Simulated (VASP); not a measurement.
Crystal: LiWS3.

```
Li W S
1.0
     4.75540    0.00000    0.00000
     0.00000    4.75540    0.00000
     0.00000    0.00000    4.75540
Li W S
1 1 3
Direct
  0.50000 0.50000 0.50000
  0.00000 0.00000 0.00000
  0.00000 0.50000 0.50000
  0.50000 0.00000 0.50000
  0.50000 0.50000 0.00000
```

The cell was generated, and may not be a known phase.

- Program: VASP 6.6.1
- Task: relaxation of cell and atoms
- Functional: PBE
- Potentials or basis: VASP PAW PBE potentials, release 64 (Li_sv, W_sv, S)
- Cutoff: 750 eV
- k mesh: 3 × 3 × 3
- Occupations: gaussian, width 0.15 eV
- Spin: no spin polarisation

At the start: pressure -13.9 GPa; volume 21.51 Å³/atom.

Q: How do energy, volume and symmetry change on relaxing?

A: Over 3 steps the energy falls by 368.3 meV/atom and the volume is 15.37 Å³/atom (-28.5 %); space group Pm-3m (No. 221, to 0.1 Å) before and after.

The path:
```csv
step,energy change (eV),largest force (eV/Å),pressure (GPa),volume (Å³)
1,0.0000,0.0000,-13.92,107.54
2,-1.7771,0.0000,-4.39,80.99
3,-1.8415,0.0000,-0.41,76.85
```

Final structure:
```
Li W S
1.0
     4.25151    0.00000    0.00000
     0.00000    4.25151    0.00000
     0.00000    0.00000    4.25151
Li W S
1 1 3
Cartesian
  2.1258 2.1258 2.1258
  0.0000 0.0000 0.0000
  0.0000 2.1258 2.1258
  2.1258 0.0000 2.1258
  2.1258 2.1258 0.0000
```

Caveat: the k points lie up to 0.49 Å⁻¹ apart in the final cell, too coarse for converged energies and pressures of a metal; the volume moved by over 15 % at a fixed basis, so the end points are rough; the highest band is partly filled, so the run has too few bands; an odd number of electrons without spin polarisation forces a metal; a magnetic or distorted state may lie lower.

Timing: the PBE cell relaxation behind this (5 atoms in its input) took 2.5 min (wall time) on one MPI rank of Intel Xeon 8481C. Command: `mpirun -np 1 vasp_std > vasp.out`. The host was shared with other jobs, which can slow a run.
